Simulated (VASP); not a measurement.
Here is a VASP 6.6.1 calculation.

The input INCAR:

```
SYSTEM = Ta
PREC     = Accurate       ! precision mode
ENCUT    = 520            ! plane-wave cutoff, eV
EDIFF    = 1E-8           ! SCF threshold, eV
ISMEAR   = -1             ! smearing method
SIGMA    = 0.08           ! smearing width, eV
LREAL    = .False.        ! projectors in reciprocal space
LASPH    = .True.         ! aspherical terms in the spheres
NELM     = 60             ! most SCF steps
ALGO     = Normal         ! electronic algorithm
ISIF     = 2              ! what is computed and relaxed
LWAVE    = .False.        ! write WAVECAR
LCHARG   = .False.        ! write CHGCAR
GGA      = PE             ! functional
LEFG     = .True.       
NBANDS   = 12             ! bands
```

File KPOINTS:

```
Automatic mesh
0
Gamma
  16 16 16
  0 0 0
```

POSCAR

```
Ta
1.0
   -1.6604479152      1.6604479152      1.6604479152
    1.6604479152     -1.6604479152      1.6604479152
    1.6604479152      1.6604479152     -1.6604479152
Ta
1
Direct
    0.0000000000      0.0000000000      0.0000000000
```

Potentials or basis: VASP PAW PBE potentials, release 64 (Ta_pv).

Run with:

```console
$ cat potpaw_PBE.64/Ta_pv/POTCAR > POTCAR
$ mpirun -np 1 vasp_std > vasp.out
```

**Question.** Predict the pressure.

**Answer.** 0.1 GPa.

**Question.** What does it give for the band gap on the k mesh?

**Answer.** Zero (an odd number of electrons rules out a gap without spin polarisation).

Caveat: spin-orbit coupling is left out, which moves the levels of the heavy elements.

Timing: the VASP run behind this took 33 s of wall time on one MPI rank of Intel Xeon 8259CL. The host was shared with other jobs.
